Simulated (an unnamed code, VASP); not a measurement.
One calculation of BaTiO3, two programs

```
Ba Ti O
1.0
     3.99404    0.00000    0.00000
     0.00000    3.99404    0.00000
     0.00000    0.00000    3.99404
Ba Ti O
1 1 3
Direct
  0.50000 0.50000 0.50000
  0.00000 0.00000 0.00000
  0.50000 0.00000 0.00000
  0.00000 0.50000 0.00000
  0.00000 0.00000 0.50000
```

Alike in both runs: functional r2SCAN; k mesh 8 × 8 × 8; occupations gaussian, width 0.02 eV; no spin polarisation.

The unnamed code relaxed the structure, and its values are those at the end. VASP's run is a single point on that final structure, the one shown.

|  | VASP | unnamed code |
| --- | --- | --- |
| version | VASP 6.6.1 | unnamed code |
| potentials or method | VASP PAW PBE potentials, release 64 (Ba_sv, Ti_sv, O_h) | scalar-relativistic, plane waves, PAW |
| plane-wave cutoff (eV) | 1480 | 500 |
| valence electrons in the cell | 40 | 40 |

The unnamed code gave:

| Property | Result |
| --- | --- |
| gap on the k mesh at the Fermi level (eV) | 2.17 |
| least direct gap on the mesh (eV) | 2.28 |
| pressure (GPa) | 0.0 |

Task: Which values does VASP return?

Result: gap on the k mesh at the Fermi level (eV): 2.16; least direct gap on the mesh (eV): 2.31; pressure (GPa): 1.9.

VASP's potentials were made for PBE, not for r2SCAN.

Neither program's run includes spin-orbit coupling.

How long it took:

|  | unnamed code | VASP |
| --- | --- | --- |
| wall time | 83 s | not given |
| run on | 1 thread | 1 core |
| processor | AMD EPYC (Zen 3) | Intel Xeon 6975P-C (Granite Rapids) |
| launch command | `dft run input.yaml --threads 1 --pin off --max-ram 2560MiB --backend cpu --events-out ev --progress --plain --runs-dir out` | `mpirun -np 1 vasp_std > vasp.out` |

Each run was timed once on a shared host, so it is rough. The unnamed code's time covers its whole relaxation, of 4 steps. The unnamed code was a development build. These times show the scale of the cost.
